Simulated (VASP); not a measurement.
Wanted: the native input for a VASP 6.6.1 run.

| Item | Value |
| --- | --- |
| Task | single point |
| Functional | HSE06 |
| Potentials or basis | VASP PAW PBE potentials, release 64 (Ga_d, P) |
| Cutoff | 400 eV |
| k mesh | 6 × 6 × 6 |
| Occupations | gaussian, width 0.01 eV |
| Spin | no spin polarisation |
| Dipole correction | no |
| Grid for exact exchange (PRECFOCK) | Normal |
| Further INCAR settings | ALGO = Normal; EDIFF = 1e-06; NBANDS = 16 |
| Share of exact exchange | 0.25 |
| Screening parameter | 0.2079 1/Å |

The system is GaP.

```
Ga P
1.0
     0.00000    2.58368    2.84369
     2.58368    0.00000    2.84369
     2.58368    2.58368    0.00000
Ga P
1 1
Direct
  0.00000 0.00000 0.00000
  0.25000 0.25000 0.25000
```

This cell differs from its parent crystal: epitaxial xy strain -5.2%.

These files were run (other wordings do the same):

POSCAR

```
GaP
1.0
    0.0000000000      2.5836785323      2.8436917576
    2.5836785323      0.0000000000      2.8436917576
    2.5836785323      2.5836785323      0.0000000000
Ga P
1 1
Direct
    0.0000000000      0.0000000000      0.0000000000
    0.2500000000      0.2500000000      0.2500000000
```

INCAR.step1

```
SYSTEM = GaP
PREC     = Accurate       ! precision mode
ENCUT    = 400            ! plane-wave cutoff, eV
EDIFF    = 1E-5           ! SCF threshold, eV
ISMEAR   = 0              ! smearing method
SIGMA    = 0.01           ! smearing width, eV
LREAL    = .FALSE.        ! projectors in reciprocal space
LASPH    = .TRUE.         ! aspherical terms in the spheres
NELM     = 120            ! most SCF steps
ALGO     = Normal         ! electronic algorithm
ISIF     = 2              ! what is computed and relaxed
LWAVE    = .TRUE.         ! write WAVECAR
LCHARG   = .FALSE.        ! write CHGCAR
GGA      = PE             ! functional
NBANDS   = 16             ! bands
GGA_COMPAT= .FALSE.
```

INCAR.step2

```
SYSTEM = GaP
PREC     = Accurate       ! precision mode
ENCUT    = 400            ! plane-wave cutoff, eV
EDIFF    = 1E-6           ! SCF threshold, eV
ISMEAR   = 0              ! smearing method
SIGMA    = 0.01           ! smearing width, eV
LREAL    = .FALSE.        ! projectors in reciprocal space
LASPH    = .TRUE.         ! aspherical terms in the spheres
NELM     = 120            ! most SCF steps
ALGO     = Normal         ! electronic algorithm
ISIF     = 2              ! what is computed and relaxed
LWAVE    = .FALSE.        ! write WAVECAR
LCHARG   = .FALSE.        ! write CHGCAR
GGA      = PE             ! functional
LHFCALC  = .TRUE.         ! exact exchange
HFSCREEN = 0.2079         ! screening, 1/A
PRECFOCK = Normal       
ISTART   = 1            
NBANDS   = 16             ! bands
GGA_COMPAT= .FALSE.
```

KPOINTS

```
regular mesh
0
G
  6 6 6
  0 0 0
```

Potentials or basis: VASP PAW PBE potentials, release 64 (Ga_d, P).

Launch:

```sh
$ cat potpaw_PBE.64/Ga_d/POTCAR potpaw_PBE.64/P/POTCAR > POTCAR
$ cp INCAR.step1 INCAR
$ mpirun -np 1 vasp_std > vasp.out
$ cp INCAR.step2 INCAR
$ mpirun -np 1 vasp_std > vasp.out
```

Results of the run:

| Property | Result |
| --- | --- |
| Pressure | 6.6 GPa |
| Band gap on the k mesh | 1.70 eV (least direct gap 3.06 eV) |

Caveat: the cell differs from its parent crystal (epitaxial xy strain -5.2%); the stress differs along the axes, from 0 to 10 GPa; the PAW data sets were made with another functional, which shifts forces and pressure a little.

It took 95 min on 1 thread of Intel Xeon 8259CL, on a shared host, peak memory 0.27 GiB.
